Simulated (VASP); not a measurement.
# BaTiO3: single point with PBE

BaTiO3:

```
CELL_PARAMETERS angstrom
2.86307 1.65299 2.35630
-2.86307 1.65299 2.35630
0.00000 -3.30599 2.35630
ATOMIC_POSITIONS crystal
Ba 0.00495 0.00495 0.00495
Ti 0.51919 0.51919 0.51919
O 0.48839 0.48839 0.97777
O 0.48839 0.97777 0.48839
O 0.97777 0.48839 0.48839
```

```yaml
Program: VASP 6.6.1
Task: single point
Functional: PBE
Potentials_or_basis: VASP PAW PBE potentials, release 64 (Ba_sv, Ti_sv, O_h)
Cutoff: 1000 eV
k_mesh: 6 × 6 × 6
Occupations: gaussian, width 0.02 eV
Spin: no spin polarisation
Dipole_correction: no
k_mesh_for_the_DOS: 9 × 9 × 9
Occupations_for_the_DOS: tetrahedron
Further_INCAR_settings: ALGO = Normal; EDIFF = 1e-06
```

```json
{
  "Valence electrons inside the program's atomic spheres": "Ba 7.96; Ti 10.28; O 3.36"
}
```

Levels at points of the mesh, in eV from the valence-band top:
```csv
k point,band 18,band 19,band 20,band 21,band 22,band 23
"(0.00, 0.00, 0.00)",-0.66,-0.50,-0.50,2.62,2.62,2.80
```

It took 6.8 min on 1 thread of Intel(R) Xeon(R) Platinum 8559C (Emerald Rapids), on a shared host, peak memory 0.52 GiB.

Caveat: spin-orbit coupling is left out, which moves the levels of the heavy elements.
